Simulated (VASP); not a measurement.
# TiCo (Pm-3m) in VASP: further runs

TiCo is run at these levels: PBEsol; tasks: single point.

Everything below comes from runs of VASP 6.6.1. Logs are shortened: lines on timing, memory, paths and dates and some standing lists are left out, and cuts for length are marked.

## 1. The cell of the first run

The structure is cubic, space group Pm-3m (No. 221). The conventional cell has a = 2.940 Å, b = 2.940 Å, c = 2.940 Å, α = 90.00°, β = 90.00°, γ = 90.00°. Within 3.4 Å of Co (site symmetry m-3m) lie 8 Ti at 2.55 Å and 6 Co at 2.94 Å. Ti (site symmetry m-3m) has 8 Co at 2.55 Å and 6 Ti at 2.94 Å within 3.4 Å.

## 2. Single point, PBEsol

INCAR

```
  PREC = Accurate
  ENCUT = 600
  EDIFF = 1E-6
  ISMEAR = 0
  SIGMA = 0.1
  LREAL = F
  LASPH = T
  NELM = 120
  ALGO = Normal
  ISIF = 2
  LWAVE = F
  LCHARG = F
  GGA = PS
  NBANDS = 18
  GGA_COMPAT = F
```

KPOINTS

```
Automatic mesh
0
Gamma
  6 6 6
```

POSCAR

```
TiCo
1.0
    2.9400000000      0.0000000000      0.0000000000
    0.0000000000      2.9400000000      0.0000000000
    0.0000000000      0.0000000000      2.9400000000
Co Ti
1 1
Direct
    0.0000000000      0.0000000000      0.0000000000
    0.5000000000      0.5000000000      0.5000000000
```

Potentials or basis: VASP PAW PBE potentials, release 64 (Co, Ti_sv).

Command:

```
cat potpaw_PBE.64/Co/POTCAR potpaw_PBE.64/Ti_sv/POTCAR > POTCAR
mpirun -np 1 vasp_std > vasp.out
```

OUTCAR:

```text
PREC = Accurate
   ENCUT = 600
   EDIFF = 1E-6
   ISMEAR = 0
   LREAL = F
   LASPH = T
   NELM = 120
   ISIF = 2
   GGA = PS

 ion  position               nearest neighbor table
   1  0.000  0.000  0.000-   2 2.55   2 2.55   2 2.55   2 2.55   2 2.55   2 2.55   2 2.55   2 2.55

   2  0.500  0.500  0.500-   1 2.55   1 2.55   1 2.55   1 2.55   1 2.55   1 2.55   1 2.55   1 2.55

  LATTYP: Found a simple cubic cell.
 ALAT       =     2.9400000000

  Lattice vectors:

 A1 = (   2.9400000000,   0.0000000000,   0.0000000000)
 A2 = (   0.0000000000,   2.9400000000,   0.0000000000)
 A3 = (   0.0000000000,   0.0000000000,   2.9400000000)

Analysis of symmetry for initial positions (statically):
=====================================================================
 Subroutine PRICEL returns:
 Original cell was already a primitive cell.

 Routine SETGRP: Setting up the symmetry group for a
 simple cubic supercell.

 Subroutine GETGRP returns: Found 48 space group operations
 (whereof 48 operations were pure point group operations)
 out of a pool of 48 trial point group operations.

The static configuration has the point symmetry O_h .

Analysis of symmetry for dynamics (positions and initial velocities):
=====================================================================
 Subroutine PRICEL returns:
 Original cell was already a primitive cell.

 Routine SETGRP: Setting up the symmetry group for a
 simple cubic supercell.

 Subroutine GETGRP returns: Found 48 space group operations
 (whereof 48 operations were pure point group operations)
 out of a pool of 48 trial point group operations.

The dynamic configuration has the point symmetry O_h .

 Subroutine INISYM returns: Found 48 space group operations
 (whereof 48 operations are pure point group operations),
 and found     1 'primitive' translations

----------------------------------------------------------------------------------------

                                     Primitive cell

  volume of cell :      25.4122

  direct lattice vectors                    reciprocal lattice vectors
     2.940000000  0.000000000  0.000000000     0.340136054  0.000000000  0.000000000
     0.000000000  2.940000000  0.000000000     0.000000000  0.340136054  0.000000000
     0.000000000  0.000000000  2.940000000     0.000000000  0.000000000  0.340136054

  length of vectors
     2.940000000  2.940000000  2.940000000     0.340136054  0.340136054  0.340136054

  position of ions in fractional coordinates (direct lattice)
     0.000000000  0.000000000  0.000000000
     0.500000000  0.500000000  0.500000000

  ion indices of the primitive-cell ions
   primitive index   ion index
                 1           1
                 2           2

----------------------------------------------------------------------------------------

 KPOINTS: Automatic mesh

Automatic generation of k-mesh.
 Grid dimensions read from file:
 generate k-points for:    6    6    6

 Generating k-lattice:

  Cartesian coordinates                     Fractional coordinates (reciprocal lattice)
     0.056689342  0.000000000  0.000000000     0.166666667  0.000000000  0.000000000
     0.000000000  0.056689342  0.000000000     0.000000000  0.166666667  0.000000000
     0.000000000  0.000000000  0.056689342     0.000000000  0.000000000  0.166666667

  Length of vectors
     0.056689342  0.056689342  0.056689342

  Shift w.r.t. Gamma in fractional coordinates (k-lattice)
     0.000000000  0.000000000  0.000000000

 Subroutine IBZKPT returns following result:
 ===========================================

 Found     20 irreducible k-points:

 Following reciprocal coordinates:
            Coordinates               Weight
  0.000000  0.000000  0.000000      1.000000
  0.166667  0.000000  0.000000      6.000000
  0.333333  0.000000  0.000000      6.000000
  0.500000  0.000000  0.000000      3.000000
  0.166667  0.166667  0.000000     12.000000
  0.333333  0.166667  0.000000     24.000000
[... 12 lines left out ...]
  0.500000  0.500000  0.333333      6.000000
  0.500000  0.500000  0.500000      1.000000
   k-points           NKPTS =     20   k-points in BZ     NKDIM =     20   number of bands    NBANDS=     18
   number of dos      NEDOS =    301   number of ions     NIONS =      2
   total plane-waves  NPLWV =  13824
   dimension x,y,z NGX =    24 NGY =   24 NGZ =   24
   dimension x,y,z NGXF=    48 NGYF=   48 NGZF=   48
   ions per type =               1   1
   NGX,Y,Z   is equivalent  to a cutoff of  13.57, 13.57, 13.57 a.u.
   NGXF,Y,Z  is equivalent  to a cutoff of  27.14, 27.14, 27.14 a.u.
 SYSTEM =  unknown system
   PREC   = accura    normal or accurate (medium, high low for compatibility)
   ISTART =      0    job   : 0-new  1-cont  2-samecut
   ICHARG =      2    charge: 1-file 2-atom 10-const
   ISPIN  =      1    spin polarized calculation?
   LNONCOLLINEAR =      F non collinear calculations
   LSORBIT =      F    spin-orbit coupling
   LASPH  =      T    aspherical Exc in radial PAW
   ENCUT  =  600.0 eV  44.10 Ry    6.64 a.u.   5.87  5.87  5.87*2*pi/ulx,y,z
   NELM   =    120;   NELMIN=  2; NELMDL= -5     # of ELM steps
   EDIFF  = 0.1E-05   stopping-criterion for ELM
   LREAL  =      F    real-space projection
   EDIFFG = 0.1E-04   stopping-criterion for IOM
   NSW    =      0    number of steps for IOM
   IBRION =     -1    ionic relax: 0-MD 1-quasi-New 2-CG
   NFREE  =      0    steps in history (QN), initial steepest desc. (CG)
   ISIF   =      2    stress and relaxation
   ISYM   =      2    0-nonsym 1-usesym 2-fastsym
   POTIM  = 0.5000    time-step for ionic-motion
   TEBEG  =    0.0;   TEEND  =   0.0 temperature during run
   PSTRESS=    0.0 pullay stress
   NELECT =      21.0000    total number of electrons
   NUPDOWN=      -1.0000    fix difference up-down
   EMIN   =  10.00;   EMAX   =-10.00  energy-range for DOS
   EFERMI =   0.00;   METHOD = LEGACY
   ISMEAR =     0;   SIGMA  =   0.10  broadening in eV -4-tet -1-fermi 0-gaus
   EFERMI_NEDOS =   21; number of points for ismear=-14 and -15
   IALGO  =     38    algorithm
   IMIX   =      4    mixing-type and parameters
     AMIX     =   0.40;   BMIX     =  1.00
     AMIX_MAG =   1.60;   BMIX_MAG =  1.00
  volume/ion in A,a.u.               =      12.71        85.74
  Fermi-wavevector in a.u.,A,eV,Ry     =   1.536269  2.903127 32.111415  2.360122
  Thomas-Fermi vector in A             =   2.642941
   LORBIT       =      0    0 simple, 1 ext, 2 COOP (PROOUT), +10 PAW based schemes
   GGA     = PS    functional components
   LHFCALC =     F    Hartree Fock is set to
   AEXX    =    0.0000 exact exchange contribution
   IVDW    =     0    specifies the selected vdW correction
   LEPSILON=     F    determine dielectric tensor
   LRPA    =     F    only Hartree local field effects (RPA)
 non-spin polarized calculation
 Gauss-broadening in eV      SIGMA  =   0.10
  energy-cutoff  :      600.00
  volume of cell :       25.41
 maximum number of plane-waves:       868
 NGX is ok and might be reduce to    24

 number of electron      21.0000005 magnetization

 Free energy of the ion-electron system (eV)
  ---------------------------------------------------
  ext. energy  EPLUGINS =         0.00000000
  ---------------------------------------------------
  free energy    TOTEN  =       -16.91854660 eV

  energy without entropy =      -16.90662088  energy(sigma->0) =      -16.91258374

 E-fermi :  10.2630     XC(G=0): -12.9887

 val. band max:       10.2425552970   @ k =   0.5000   0.1667   0.0000
 cond. band min:      10.3347711790   @ k =   0.5000   0.3333   0.3333
 fundamental gap:      0.0922158820
 Fermi energy:        10.2629795165

 k-point     1 :       0.0000    0.0000    0.0000
  band No.  band energies     occupation
      1     -46.5788      2.00000
      2     -22.7515      2.00000
      3     -22.7515      2.00000
      4     -22.7515      2.00000
      5       2.5009      2.00000
      6       6.3512      2.00000
[... 10 lines left out ...]
     17      19.6533      0.00000
     18      19.6533      0.00000

 k-point     2 :       0.1667    0.0000    0.0000
  band No.  band energies     occupation
      1     -46.5689      2.00000
      2     -22.8423      2.00000
      3     -22.7451      2.00000
      4     -22.7451      2.00000
      5       3.0652      2.00000
      6       6.6040      2.00000
[... 10 lines left out ...]
     17      20.9063      0.00000
     18      20.9063      0.00000

 k-point     3 :       0.3333    0.0000    0.0000
  band No.  band energies     occupation
      1     -46.5491      2.00000
      2     -23.0205      2.00000
      3     -22.7322      2.00000
      4     -22.7322      2.00000
      5       4.5732      2.00000
      6       6.9719      2.00000
[... 10 lines left out ...]
     17      23.6792      0.00000
     18      23.6792      0.00000

 k-point     4 :       0.5000    0.0000    0.0000
  band No.  band energies     occupation
      1     -46.5392      2.00000
      2     -23.1080      2.00000
      3     -22.7258      2.00000
      4     -22.7258      2.00000
      5       6.2068      2.00000
      6       6.4755      2.00000
[... 10 lines left out ...]
     17      25.0287      0.00000
     18      26.7989      0.00000

 k-point     5 :       0.1667    0.1667    0.0000
  band No.  band energies     occupation
      1     -46.5593      2.00000
      2     -22.8401      2.00000
      3     -22.8274      2.00000
      4     -22.7382      2.00000
      5       3.5900      2.00000
      6       6.7799      2.00000
[... 10 lines left out ...]
     17      19.2706      0.00000
     18      21.8650      0.00000

 k-point     6 :       0.3333    0.1667    0.0000
  band No.  band energies     occupation
      1     -46.5400      2.00000
      2     -23.0082      2.00000
      3     -22.8165      2.00000
      4     -22.7243      2.00000
      5       4.9468      2.00000
      6       7.0343      2.00000
[... 10 lines left out ...]
     17      20.9127      0.00000
     18      24.2283      0.00000

 k-point     7 :       0.5000    0.1667    0.0000
  band No.  band energies     occupation
      1     -46.5304      2.00000
      2     -23.0936      2.00000
      3     -22.8081      2.00000
      4     -22.7173      2.00000
      5       6.2482      2.00000
      6       6.6405      2.00000
[... 10 lines left out ...]
     17      22.5807      0.00000
     18      24.0226      0.00000

 k-point     8 :       0.3333    0.3333    0.0000
  band No.  band energies     occupation
      1     -46.5219      2.00000
      2     -22.9889      2.00000
      3     -22.9766      2.00000
      4     -22.7084      2.00000
      5       5.6543      2.00000
      6       6.7729      2.00000
[... 10 lines left out ...]
     17      19.2468      0.00000
     18      22.8637      0.00000
[... 145 lines left out ...]
     17      20.0047      0.00000
     18      21.0717      0.00000

 k-point    16 :       0.5000    0.5000    0.1667
  band No.  band energies     occupation
      1     -46.4948      2.00000
      2     -23.0418      2.00000
      3     -23.0418      2.00000
      4     -22.7746      2.00000
      5       6.2039      2.00000
      6       6.7959      2.00000
[... 10 lines left out ...]
     17      18.9449      0.00000
     18      19.6173      0.00000

 k-point    17 :       0.3333    0.3333    0.3333
  band No.  band energies     occupation
      1     -46.4948      2.00000
      2     -22.9583      2.00000
      3     -22.9531      2.00000
      4     -22.9531      2.00000
      5       7.1694      2.00000
      6       7.4944      2.00000
[... 10 lines left out ...]
     17      18.4714      0.00000
     18      19.5759      0.00000

 k-point    18 :       0.5000    0.3333    0.3333
  band No.  band energies     occupation
      1     -46.4857      2.00000
      2     -23.0353      2.00000
      3     -22.9458      2.00000
      4     -22.9453      2.00000
      5       7.1987      2.00000
      6       7.4202      2.00000
[... 10 lines left out ...]
     17      19.5341      0.00000
     18      20.9477      0.00000

 k-point    19 :       0.5000    0.5000    0.3333
  band No.  band energies     occupation
      1     -46.4767      2.00000
      2     -23.0255      2.00000
      3     -23.0255      2.00000
      4     -22.9373      2.00000
      5       7.2971      2.00000
      6       7.5104      2.00000
[... 10 lines left out ...]
     17      18.3424      0.00000
     18      19.3595      0.00000

 k-point    20 :       0.5000    0.5000    0.5000
  band No.  band energies     occupation
      1     -46.4675      2.00000
      2     -23.0173      2.00000
      3     -23.0173      2.00000
      4     -23.0173      2.00000
      5       7.8377      2.00000
      6       7.8377      2.00000
[... 10 lines left out ...]
     17      19.1155      0.00000
     18      19.1155      0.00000

------------------------ aborting loop because EDIFF is reached ----------------------------------------

  FORCE on cell =-STRESS in cart. coord.  units (eV):
  Direction    XX          YY          ZZ          XY          YZ          ZX
  --------------------------------------------------------------------------------------
  -------------------------------------------------------------------------------------
  Total       -0.2415583     -0.2415583     -0.2415583     -0.0000000      0.0000000     -0.0000000
  in kB      -15.2296697    -15.2296697    -15.2296697     -0.0000000      0.0000000     -0.0000000
  external PRESSURE =     -15.2296697 kB  Pullay stress =       0.0000000 kB

 VOLUME and BASIS-vectors are now :
 -----------------------------------------------------------------------------
  energy-cutoff  :      600.00
  volume of cell :       25.41
      direct lattice vectors                 reciprocal lattice vectors
     2.940000000  0.000000000  0.000000000     0.340136054  0.000000000  0.000000000
     0.000000000  2.940000000  0.000000000     0.000000000  0.340136054  0.000000000
     0.000000000  0.000000000  2.940000000     0.000000000  0.000000000  0.340136054

 POSITION                                       TOTAL-FORCE (eV/Angst)
 -----------------------------------------------------------------------------------
      0.00000      0.00000      0.00000         0.000000      0.000000      0.000000
      1.47000      1.47000      1.47000         0.000000      0.000000      0.000000
 -----------------------------------------------------------------------------------
    total drift:                                0.000000      0.000000     -0.000000

  FREE ENERGIE OF THE ION-ELECTRON SYSTEM (eV)
  ---------------------------------------------------
  free  energy   TOTEN  =       -16.9185465987 eV

  energy  without entropy=      -16.9066208767  energy(sigma->0) =      -16.91258374
```

Run time: 16 s. Hardware: 1 thread of Intel Xeon (Emerald Rapids), shared host; peak memory 0.14 GiB.

Results:

| Item | Value |
| --- | --- |
| Free energy | -16.9185 eV |
| Pressure | -1.5 GPa |
| Band gap on the k mesh | zero (an odd number of electrons rules out a gap without spin polarisation) |

Caveat: the PAW data sets were made with another functional, which shifts forces and pressure a little; the run has no spin polarisation.

## 3. Single point, PBEsol

This run uses another cell than the first one, of 12.61 Å³/atom.

INCAR

```
SYSTEM = TiCo
ALGO = Normal
EDIFF = 1E-6
ENCUT = 600
GGA = PS
GGA_COMPAT = .False.
ISIF = 2
ISMEAR = 0
LASPH = .True.
LCHARG = .False.
LREAL = .False.
LWAVE = .False.
NBANDS = 18
NELM = 120
PREC = Accurate
SIGMA = 0.1
```

KPOINTS

```
k-points
0
Gamma
  14 14 14
  0 0 0
```

POSCAR

```
TiCo
1.0
    2.9324980585      0.0000000000      0.0000000000
    0.0000000000      2.9324980585      0.0000000000
    0.0000000000      0.0000000000      2.9324980585
Co Ti
1 1
Direct
    0.0000000000      0.0000000000      0.0000000000
    0.5000000000      0.5000000000      0.5000000000
```

Potentials or basis: VASP PAW PBE potentials, release 64 (Co, Ti_sv).

Command:

```
cat potpaw_PBE.64/Co/POTCAR potpaw_PBE.64/Ti_sv/POTCAR > POTCAR
mpirun -np 1 vasp_std > vasp.out
```

It took 29 s on 1 thread of Intel Xeon 8481C, shared host; peak memory 0.19 GiB.

The run converged. Its results:

| Quantity | Value |
| --- | --- |
| Free energy | -16.8972 eV |
| Pressure | -0.5 GPa |
| Band gap on the k mesh | zero (an odd number of electrons rules out a gap without spin polarisation) |

Levels at points of the mesh, in eV from the Fermi level:
```tsv
k point	band 6	band 7	band 8	band 9	band 10	band 11	band 12	band 13	band 14	band 15
(0.00, 0.00, 0.00)	-4.05	-4.05	-1.55	-1.55	-1.55	0.82	0.82	2.92	2.92	2.92
(0.50, 0.00, 0.00)	-3.90	-2.54	-1.62	-1.62	-1.09	-0.89	0.15	0.67	0.67	2.36
(0.50, 0.50, 0.00)	-3.97	-2.57	-2.57	-0.64	-0.15	0.73	0.73	1.30	2.77	2.77
(0.50, 0.50, 0.50)	-2.55	-2.55	-2.25	-2.25	-2.25	-0.60	-0.60	3.36	3.36	7.52
```

Caveat: the PAW data sets were made with another functional, which shifts forces and pressure a little; the run has no spin polarisation. Spin polarisation is off, so any magnetic state and its effect on volume and gap are missing.

The gap in the log of VASP goes by the Fermi energy; the results here count the filled bands.